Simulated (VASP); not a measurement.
A run of VASP 6.6.1 is set up as follows.

The input INCAR:

```
ALGO = Normal
EDIFF = 1E-6
ENCUT = 500
GGA_COMPAT = False
ISIF = 2
ISMEAR = 0
LASPH = True
LCHARG = False
LREAL = False
LWAVE = False
NBANDS = 14
NELM = 120
PREC = Accurate
SIGMA = 0.1
```

KPOINTS

```
k-points
0
Gamma
  12 12 6
```

File POSCAR:

```
NaH4
1.0
    4.2188241154      0.0000000000      0.0000000000
   -2.1094120577      3.6536088580      0.0000000000
    0.0000000000      0.0000000000      6.1323679722
Na H
1 4
Direct
    0.0000000000      0.0000000000      0.0000000000
    0.3333333333      0.6666666667      0.4383318505
    0.3333333333      0.6666666667      0.5616681495
    0.6666666667      0.3333333333      0.4383318505
    0.6666666667      0.3333333333      0.5616681495
```

Potentials or basis: VASP PAW LDA potentials, release 64 (Na_pv, H).

Command:

```console
$ cat potpaw_LDA.64/Na_pv/POTCAR potpaw_LDA.64/H/POTCAR > POTCAR
$ mpirun -np 1 vasp_std > vasp.out
```

Q: What does it give for the band gap on the k mesh?

A: Zero (an odd number of electrons rules out a gap without spin polarisation).

Q: What does it give for the pressure?

A: -0.4 GPa.

Stress tensor (GPa, compression positive):
```
-1.00  0.00  0.00
 0.00 -1.00  0.00
 0.00  0.00  0.87
```

Caveat: an odd number of electrons without spin polarisation forces a metal; a magnetic or distorted state may lie lower.

The LDA single point behind this (5 atoms in its input) needed 43 s of wall time on one MPI rank of Intel Xeon 8481C. The host was shared with other jobs, which can slow a run.
